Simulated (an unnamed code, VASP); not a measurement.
Si: VASP beside the unnamed code

INCAR

```
SYSTEM = Si
  PREC = Accurate
  ENCUT = 520
  EDIFF = 1E-6
  ISMEAR = -1
  SIGMA = 0.05
  LREAL = .FALSE.
  LASPH = .TRUE.
  NELM = 100
  ALGO = Normal
  ISIF = 2
  LWAVE = .FALSE.
  LCHARG = .FALSE.
  GGA = CA
  NBANDS = 11
```

KPOINTS

```
Automatic mesh
0
G
  16 16 16
  0 0 0
```

File POSCAR:

```
Si
1.0
   -2.2735100000      2.3921850000      1.2750000000
    2.2735100000     -2.3921850000      1.2750000000
    2.2735100000      2.3921850000     -1.2750000000
Si
2
Direct
    0.8070000000      0.5570000000      0.2500000000
    0.1930000000      0.4430000000      0.7500000000
```

Input for the unnamed code:

```yaml
crystal:
  lattice:
    - [-2.27351, 2.392185, 1.275]
    - [2.27351, -2.392185, 1.275]
    - [2.27351, 2.392185, -1.275]
  atoms:
    - { symbol: Si, position: [0.807, 0.557, 0.25] }
    - { symbol: Si, position: [0.193, 0.443, 0.75] }
kpoints:
  mp_grid: { grid: [16, 16, 16] }
  band_path:
    path:
      - [0.0, 0.0, 0.0]
      - [0.5, -0.5, 0.5]
      - [0.4758105458, -0.4758105458, 0.5241894542]
      - [-0.4758105458, 0.4758105458, 0.4758105458]
      - [0.0, 0.0, 0.0]
      - [0.3210183949, 0.3210183949, -0.3210183949]
      - [0.6789816051, -0.3210183949, 0.3210183949]
      - [0.5, -0.5, 0.5]
      - [0.0, 0.0, 0.0]
    npoints: 5
scf:
  occupations: { method: fermi_dirac, width: 0.05 }
hamiltonian:
  xc: lda
  pseudopotentials: { kind: all_electron, lapw: { basis_error: 0.0005 } }
output:
  forces: true
  stress: true
  eigenvalues: true
```

Change from the starting cell: equal xx and yy strain of +1 %.

Alike in both runs: task single point; functional LDA; k mesh 16 × 16 × 16; occupations fermi-dirac, width 0.05 eV; no spin polarisation.

```csv
,VASP,unnamed code
version,VASP 6.6.1,unnamed code
potentials or method,"VASP PAW LDA potentials, release 64 (Si), cutoff 520 eV","all-electron LAPW, scalar-relativistic"
```

VASP gave:

- pressure (GPa): 7.8
- traceless stress, the component that is largest in VASP (GPa): -0.56
- rms of the force components (eV/Å): 0.017

Question: What did the unnamed code give for the same quantities?

Answer: Pressure (GPa): 7.6; traceless stress, the component that is largest in VASP (GPa): -0.54; rms of the force components (eV/Å): 0.018.

LDA's correlation is that of Perdew and Zunger in VASP and of Perdew and Wang (1992) in the unnamed code. Atom by atom the forces differ by 0.000 eV/Å (rms over components). The unnamed code ran all-electron here, and VASP with PAW potentials.

How long it took:

- unnamed code: 25 s of wall time on 1 thread of an Intel Xeon 6975P-C (Granite Rapids), started by `dft run input.yaml --threads 1 --pin off --max-ram 3072MiB --backend cpu --events-out ev --progress --plain --runs-dir out`.

Each run was timed once on a shared host, so it is rough. A run may also have computed things that aren't shown. The unnamed code was a development build.
